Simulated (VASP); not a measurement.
# Ca2H3 (P-3m1) in VASP: relaxation of cell and atoms with PBE

Aim: the relaxation of cell and atoms of Ca2H3 with PBE.

Everything below comes from runs of VASP 6.6.1. Logs are shortened: lines on timing, memory, paths and dates and some standing lists are left out, and cuts for length are marked.

## (1) The cell of the first run

It takes space group P-3m1 (No. 164, trigonal). Conventional cell: a = 3.783 Å, b = 3.783 Å, c = 5.881 Å, α = 90.00°, β = 90.00°, γ = 120.00°. Ca (site symmetry 3m) has 7 H at 2.25 to 2.66 Å within 3.0 Å. Within 3.5 Å of H (site symmetry -3m) lie 6 Ca at 2.66 Å and 6 H at 2.99 Å. Within 3.0 Å of H (site symmetry 3m) lie 4 Ca at 2.25 to 2.32 Å and 6 H at 2.82 to 2.99 Å.

## (2) Relaxation of cell and atoms, PBE

Contents of INCAR:

```
SYSTEM = Ca2H3
PREC = Accurate
ENCUT = 600
EDIFF = 1E-6
ISMEAR = 0
SIGMA = 0.1
LREAL = .False.
LASPH = .True.
NELM = 60
ALGO = Normal
ISIF = 3
LWAVE = .False.
LCHARG = .False.
GGA = PE
IBRION = 2
NSW = 100
EDIFFG = -0.01
```

Contents of KPOINTS:

```
regular mesh
0
Gamma
  12 12 6
  0 0 0
```

Contents of POSCAR:

```
Ca2H3
1.0
    3.7832395506      0.0000000000      0.0000000000
   -1.8916197753      3.2763815594      0.0000000000
    0.0000000000      0.0000000000      5.8807913197
Ca H
2 3
Direct
    0.3333333333      0.6666666667      0.2580198063
    0.6666666667      0.3333333333      0.7419801937
    0.0000000000      0.0000000000      0.0000000000
    0.3333333333      0.6666666667      0.6517507034
    0.6666666667      0.3333333333      0.3482492966
```

Potentials or basis: VASP PAW PBE potentials, release 64 (Ca_sv, H).

Started as:

```console
$ cat potpaw_PBE.64/Ca_sv/POTCAR potpaw_PBE.64/H/POTCAR > POTCAR
$ mpirun -np 1 vasp_std > vasp.out
```

OUTCAR:

```text
SYSTEM = Ca2H3
   PREC = Accurate
   ENCUT = 600
   EDIFF = 1E-6
   ISMEAR = 0
   LREAL = .False.
   LASPH = .True.
   NELM = 60
   ISIF = 3
   GGA = PE
   IBRION = 2
   NSW = 100
   EDIFFG = -0.01

 ion  position               nearest neighbor table
   1  0.333  0.667  0.258-
   2  0.667  0.333  0.742-
   3  0.000  0.000  0.000-
   4  0.333  0.667  0.652-
   5  0.667  0.333  0.348-

  LATTYP: Found a hexagonal cell.
 ALAT       =     3.7832395506
 C/A-ratio  =     1.5544327133

  Lattice vectors:

 A1 = (   3.7832395506,   0.0000000000,   0.0000000000)
 A2 = (  -1.8916197753,   3.2763815594,   0.0000000000)
 A3 = (   0.0000000000,   0.0000000000,   5.8807913197)

Analysis of symmetry for initial positions (statically):
=====================================================================
 Subroutine PRICEL returns:
 Original cell was already a primitive cell.

 Routine SETGRP: Setting up the symmetry group for a
 hexagonal supercell.

 Subroutine GETGRP returns: Found 12 space group operations
 (whereof 12 operations were pure point group operations)
 out of a pool of 24 trial point group operations.

The static configuration has the point symmetry D_3d.

Analysis of symmetry for dynamics (positions and initial velocities):
=====================================================================
 Subroutine PRICEL returns:
 Original cell was already a primitive cell.

 Routine SETGRP: Setting up the symmetry group for a
 hexagonal supercell.

 Subroutine GETGRP returns: Found 12 space group operations
 (whereof 12 operations were pure point group operations)
 out of a pool of 24 trial point group operations.

The dynamic configuration has the point symmetry D_3d.

 Subroutine INISYM returns: Found 12 space group operations
 (whereof 12 operations are pure point group operations),
 and found     1 'primitive' translations

----------------------------------------------------------------------------------------

                                     Primitive cell

  volume of cell :      72.8944

  direct lattice vectors                    reciprocal lattice vectors
     3.783239551  0.000000000  0.000000000     0.264323733  0.152607378  0.000000000
    -1.891619775  3.276381559  0.000000000     0.000000000  0.305214757  0.000000000
     0.000000000  0.000000000  5.880791320     0.000000000  0.000000000  0.170045143

  length of vectors
     3.783239551  3.783239551  5.880791320     0.305214757  0.305214757  0.170045143

  position of ions in fractional coordinates (direct lattice)
     0.333333333  0.666666667  0.258019806
     0.666666667  0.333333333  0.741980194
     0.000000000  0.000000000  0.000000000
     0.333333333  0.666666667  0.651750703
     0.666666667  0.333333333  0.348249297

  ion indices of the primitive-cell ions
   primitive index   ion index
                 1           1
                 2           2
                 3           3
                 4           4
                 5           5

----------------------------------------------------------------------------------------

 KPOINTS: regular mesh

Automatic generation of k-mesh.
 Grid dimensions read from file:
 generate k-points for:   12   12    6

 Generating k-lattice:

  Cartesian coordinates                     Fractional coordinates (reciprocal lattice)
     0.022026978  0.012717282  0.000000000     0.083333333  0.000000000  0.000000000
     0.000000000  0.025434563  0.000000000     0.000000000  0.083333333  0.000000000
     0.000000000  0.000000000  0.028340857     0.000000000  0.000000000  0.166666667

  Length of vectors
     0.025434563  0.025434563  0.028340857

  Shift w.r.t. Gamma in fractional coordinates (k-lattice)
     0.000000000  0.000000000  0.000000000

 Subroutine IBZKPT returns following result:
 ===========================================

 Found    100 irreducible k-points:

 Following reciprocal coordinates:
            Coordinates               Weight
  0.000000  0.000000  0.000000      1.000000
  0.083333  0.000000  0.000000      6.000000
  0.166667  0.000000  0.000000      6.000000
  0.250000  0.000000  0.000000      6.000000
  0.333333  0.000000  0.000000      6.000000
  0.416667 -0.000000  0.000000      6.000000
[... 16 lines left out ...]
  0.166667  0.000000  0.166667      6.000000
  0.000000  0.166667  0.166667      6.000000
 [... further k-points ...]
   k-points           NKPTS =    100   k-points in BZ     NKDIM =    100   number of bands    NBANDS=     15
   number of dos      NEDOS =    301   number of ions     NIONS =      5
   total plane-waves  NPLWV =  43200
   dimension x,y,z NGX =    30 NGY =   30 NGZ =   48
   dimension x,y,z NGXF=    60 NGYF=   60 NGZF=   96
   ions per type =               2   3
   NGX,Y,Z   is equivalent  to a cutoff of  13.18, 13.18, 13.57 a.u.
   NGXF,Y,Z  is equivalent  to a cutoff of  26.37, 26.37, 27.14 a.u.
 SYSTEM =  Ca2H3
   PREC   = accura    normal or accurate (medium, high low for compatibility)
   ISTART =      0    job   : 0-new  1-cont  2-samecut
   ICHARG =      2    charge: 1-file 2-atom 10-const
   ISPIN  =      1    spin polarized calculation?
   LNONCOLLINEAR =      F non collinear calculations
   LSORBIT =      F    spin-orbit coupling
   LASPH  =      T    aspherical Exc in radial PAW
   ENCUT  =  600.0 eV  44.10 Ry    6.64 a.u.   7.56  7.56 11.75*2*pi/ulx,y,z
   NELM   =     60;   NELMIN=  2; NELMDL= -5     # of ELM steps
   EDIFF  = 0.1E-05   stopping-criterion for ELM
   LREAL  =      F    real-space projection
   EDIFFG = -.1E-01   stopping-criterion for IOM
   NSW    =    100    number of steps for IOM
   IBRION =      2    ionic relax: 0-MD 1-quasi-New 2-CG
   NFREE  =      1    steps in history (QN), initial steepest desc. (CG)
   ISIF   =      3    stress and relaxation
   ISYM   =      2    0-nonsym 1-usesym 2-fastsym
   POTIM  = 0.5000    time-step for ionic-motion
   TEBEG  =    0.0;   TEEND  =   0.0 temperature during run
   PSTRESS=    0.0 pullay stress
   NELECT =      23.0000    total number of electrons
   NUPDOWN=      -1.0000    fix difference up-down
   EMIN   =  10.00;   EMAX   =-10.00  energy-range for DOS
   EFERMI =   0.00;   METHOD = LEGACY
   ISMEAR =     0;   SIGMA  =   0.10  broadening in eV -4-tet -1-fermi 0-gaus
   EFERMI_NEDOS =   21; number of points for ismear=-14 and -15
   IALGO  =     38    algorithm
   IMIX   =      4    mixing-type and parameters
     AMIX     =   0.40;   BMIX     =  1.00
     AMIX_MAG =   1.60;   BMIX_MAG =  1.00
  volume/ion in A,a.u.               =      14.58        98.38
  Fermi-wavevector in a.u.,A,eV,Ry     =   1.114515  2.106129 16.900404  1.242145
  Thomas-Fermi vector in A             =   2.251111
   LORBIT       =      0    0 simple, 1 ext, 2 COOP (PROOUT), +10 PAW based schemes
   GGA     = PE    functional components
   LHFCALC =     F    Hartree Fock is set to
   AEXX    =    0.0000 exact exchange contribution
   IVDW    =     0    specifies the selected vdW correction
   LEPSILON=     F    determine dielectric tensor
   LRPA    =     F    only Hartree local field effects (RPA)
 conjugate gradient relaxation of ions
 non-spin polarized calculation
 Gauss-broadening in eV      SIGMA  =   0.10
  energy-cutoff  :      600.00
  volume of cell :       72.89
 maximum number of plane-waves:      2460
   NGX = 15   NGY = 15   NGZ = 23

--------------------------------------- Ionic step        1  -------------------------------------------

 number of electron      23.0000003 magnetization

 Free energy of the ion-electron system (eV)
  ---------------------------------------------------
  ext. energy  EPLUGINS =         0.00000000
  ---------------------------------------------------
  free energy    TOTEN  =       -16.27081710 eV

  energy without entropy =      -16.26013344  energy(sigma->0) =      -16.26547527

------------------------ aborting loop because EDIFF is reached ----------------------------------------

  FORCE on cell =-STRESS in cart. coord.  units (eV):
  Direction    XX          YY          ZZ          XY          YZ          ZX
  --------------------------------------------------------------------------------------
  -------------------------------------------------------------------------------------
  Total       -0.0736580     -0.0736580     -0.0147589      0.0000000     -0.0000000      0.0000000
  in kB       -1.6189602     -1.6189602     -0.3243929      0.0000000     -0.0000000      0.0000000
  external PRESSURE =      -1.1874378 kB  Pullay stress =       0.0000000 kB
[... 141 lines left out ...]
  energy  without entropy=      -16.2605883337  energy(sigma->0) =      -16.26593824

--------------------------------------- Ionic step        5  -------------------------------------------

 number of electron      23.0000004 magnetization

 Free energy of the ion-electron system (eV)
  ---------------------------------------------------
  ext. energy  EPLUGINS =         0.00000000
  ---------------------------------------------------
  free energy    TOTEN  =       -16.27135167 eV

  energy without entropy =      -16.26062273  energy(sigma->0) =      -16.26598720

 E-fermi :   3.1485     XC(G=0):  -8.7737

 val. band max:        3.1440008977   @ k =   0.3333   0.2500   0.1667
 cond. band min:       3.1526098335   @ k =  -0.0833   0.3333   0.3333
 fundamental gap:      0.0086089358
 Fermi energy:         3.1484764832

 k-point     1 :       0.0000    0.0000    0.0000
  band No.  band energies     occupation
      1     -38.2981      2.00000
      2     -38.2609      2.00000
      3     -19.5268      2.00000
      4     -19.2390      2.00000
      5     -19.2390      2.00000
      6     -19.2304      2.00000
      7     -19.1942      2.00000
      8     -19.1942      2.00000
      9      -4.0564      2.00000
     10      -1.3551      2.00000
     11      -0.5275      2.00000
     12       5.3613      0.00000
     13       5.3613      0.00000
     14       5.7622      0.00000
     15       5.7960      0.00000
[... 397 lines left out ...]
 k-point    24 :       0.0000    0.1667    0.1667
  band No.  band energies     occupation
      1     -38.2897      2.00000
      2     -38.2609      2.00000
      3     -19.4897      2.00000
      4     -19.2929      2.00000
      5     -19.2625      2.00000
      6     -19.2499      2.00000
      7     -19.2287      2.00000
      8     -19.2034      2.00000
      9      -3.5511      2.00000
     10      -1.5095      2.00000
     11      -0.3577      2.00000
     12       4.2101      0.00000
     13       4.9898      0.00000
     14       5.5468      0.00000
     15       5.5969      0.00000

 [... further k-points ...]
[... 5 lines left out ...]
  --------------------------------------------------------------------------------------
  -------------------------------------------------------------------------------------
  Total        0.0026779      0.0026779     -0.0393899      0.0000000      0.0000000     -0.0000000
  in kB        0.0589291      0.0589291     -0.8668174      0.0000000      0.0000000     -0.0000000
  external PRESSURE =      -0.2496531 kB  Pullay stress =       0.0000000 kB
[... 20 lines left out ...]
  FREE ENERGIE OF THE ION-ELECTRON SYSTEM (eV)
  ---------------------------------------------------
  free  energy   TOTEN  =       -16.2713516681 eV

  energy  without entropy=      -16.2606227250  energy(sigma->0) =      -16.26598720

 reached required accuracy - stopping structural energy minimisation
```

Run time: 2.5 min. Hardware: 1 thread of AMD EPYC 9R45 (Zen 5), shared host; peak memory 0.27 GiB.

What came out:

| Property | Result |
| --- | --- |
| Free energy | -16.2714 eV |
| Relaxed volume | 14.56 Å³/atom |
| Relaxed cell | a = 3.780 Å, b = 3.780 Å, c = 5.884 Å, α = 90.00°, β = 90.00°, γ = 120.00° |
| Space group after relaxing (to 0.1 Å) | P-3m1 (No. 164) |
| Energy gained by relaxing | 0.1 meV/atom |
| Ionic steps | 5 |
| Pressure after relaxing | 0.0 GPa |
| Largest force after relaxing | 0.008 eV/Å |
| Band gap on the k mesh | zero (an odd number of electrons rules out a gap without spin polarisation) |

Forces on the atoms (eV/Å):
```
Ca   0.000  0.000 -0.008
Ca   0.000  0.000  0.008
H    0.000  0.000  0.000
H    0.000  0.000  0.003
H    0.000  0.000 -0.003
```

Step by step:
```csv
step,energy change (eV),largest force (eV/Å),pressure (GPa),volume (Å³)
1,0.0000,0.0331,-0.12,72.89
2,-0.0003,0.0274,-0.05,72.78
3,-0.0004,0.0179,0.08,72.60
4,-0.0005,0.0134,0.05,72.66
5,-0.0005,0.0079,-0.02,72.81
```

Final structure:
```
Ca H
1.0
     3.77995    0.00000    0.00000
    -1.88998    3.27353    0.00000
     0.00000    0.00000    5.88389
Ca H
2 3
Direct
  0.33333 0.66667 0.25896
  0.66667 0.33333 0.74104
  0.00000 0.00000 0.00000
  0.33333 0.66667 0.65342
  0.66667 0.33333 0.34658
```

Levels at points of the mesh, in eV from the Fermi level:
| k point | band 8 | band 9 | band 10 | band 11 | band 12 | band 13 | band 14 | band 15 |
| --- | --- | --- | --- | --- | --- | --- | --- | --- |
| (0.00, 0.00, 0.00) | -22.34 | -7.20 | -4.50 | -3.68 | 2.21 | 2.21 | 2.61 | 2.65 |
| (0.50, 0.00, 0.00) | -22.37 | -4.82 | -4.49 | -4.08 | -0.21 | 0.78 | 2.02 | 2.09 |
| (0.00, 0.00, 0.50) | -22.36 | -6.24 | -6.13 | -2.81 | 1.54 | 2.08 | 2.08 | 2.27 |
| (0.50, 0.00, 0.50) | -22.40 | -4.68 | -4.34 | -4.06 | -1.04 | 1.01 | 1.40 | 2.89 |

Caveat: an odd number of electrons without spin polarisation forces a metal; a magnetic or distorted state may lie lower.
